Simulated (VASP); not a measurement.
## Lu: single point with PBE

The system is Lu.

```
Lu
1.0
     0.00000    2.22754    2.22754
     2.22754    0.00000    2.22754
     2.22754    2.22754    0.00000
Lu
1
Cartesian
  0.0000 0.0000 0.0000
```

This isn't the form of Lu at room conditions, which is hcp.

- Program: VASP 6.6.1
- Task: single point
- Functional: PBE
- Potentials or basis: VASP PAW PBE potentials, release 64 (Lu)
- Cutoff: 520 eV
- k mesh: 15 × 15 × 15
- Occupations: fermi-dirac, width 0.1 eV
- Spin: no spin polarisation

```
Pressure               : 19.0 GPa
Band gap on the k mesh : zero (an odd number of electrons rules out a gap without spin polarisation)
```

Levels at points of the mesh, in eV from the Fermi level:
```
           k point  band 10  band 11  band 12  band 13  band 14  band 15
(0.00, 0.00, 0.00)    -4.48    -4.48    -4.48     2.50     2.50     2.50
```

It took 5.2 min on 1 thread of Intel Xeon 8259CL, with other jobs on the host, peak memory 0.73 GiB.

Caveat: the cell stands under pressure; spin-orbit coupling is left out, which moves the levels of the heavy elements.
